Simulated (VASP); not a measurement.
Set up this calculation in VASP 6.6.1, as the native input.

| Property | Result |
| --- | --- |
| Task | single point |
| Functional | r2SCAN |
| Potentials or basis | VASP PAW PBE potentials, release 64 (Co) |
| Cutoff | 520 eV |
| k mesh | 18 × 18 × 18 |
| Occupations | fermi-dirac, width 0.1 eV |
| Spin | no spin polarisation |
| Dipole correction | no |
| Further INCAR settings | ALGO = Normal; EDIFF = 1e-06; NBANDS = 10 |

Co:

```
Co
1.0
     0.00000    1.70741    1.70741
     1.70741    0.00000    1.70741
     1.70741    1.70741    0.00000
Co
1
Direct
  0.00000 0.00000 0.00000
```

This isn't the form of Co at room conditions, which is hcp.

One way to write it, as run:

POSCAR

```
Co
1.0
    0.0000000000      1.7074058208      1.7074058208
    1.7074058208      0.0000000000      1.7074058208
    1.7074058208      1.7074058208      0.0000000000
Co
1
Direct
    0.0000000000      0.0000000000      0.0000000000
```

INCAR.step1

```
SYSTEM = Co
PREC = Accurate
ENCUT = 520
ISMEAR = -1
SIGMA = 0.1
LREAL = .FALSE.
LASPH = .TRUE.
NELM = 80
NBANDS = 10
GGA = PE
ALGO = Normal
EDIFF = 1E-4
LWAVE = .TRUE.
LCHARG = .FALSE.
```

INCAR.step2

```
SYSTEM = Co
PREC = Accurate
ENCUT = 520
EDIFF = 1E-6
ISMEAR = -1
SIGMA = 0.1
LREAL = .FALSE.
LASPH = .TRUE.
NELM = 80
ALGO = Normal
ISIF = 2
LWAVE = .FALSE.
LCHARG = .TRUE.
METAGGA = R2SCAN
LMIXTAU = .TRUE.
LELF = .TRUE.
LVHAR = .TRUE.
NBANDS = 10
ISTART = 1
```

KPOINTS

```
regular mesh
0
G
  18 18 18
  0 0 0
```

Potentials or basis: VASP PAW PBE potentials, release 64 (Co).

Run with:

```bash
$ cat potpaw_PBE.64/Co/POTCAR > POTCAR
$ cp INCAR.step1 INCAR
$ mpirun -np 1 vasp_std > vasp.out
$ cp INCAR.step2 INCAR
$ mpirun -np 1 vasp_std > vasp.out
```

It gave:

- Pressure: 0.2 GPa
- Band gap on the k mesh: zero (an odd number of electrons rules out a gap without spin polarisation)

Caveat: the PAW data sets were made with another functional, which shifts forces and pressure a little; the run has no spin polarisation.

Run time: 2.6 min on 1 thread of AMD EPYC 7R13, on a shared host, peak memory 0.11 GiB.
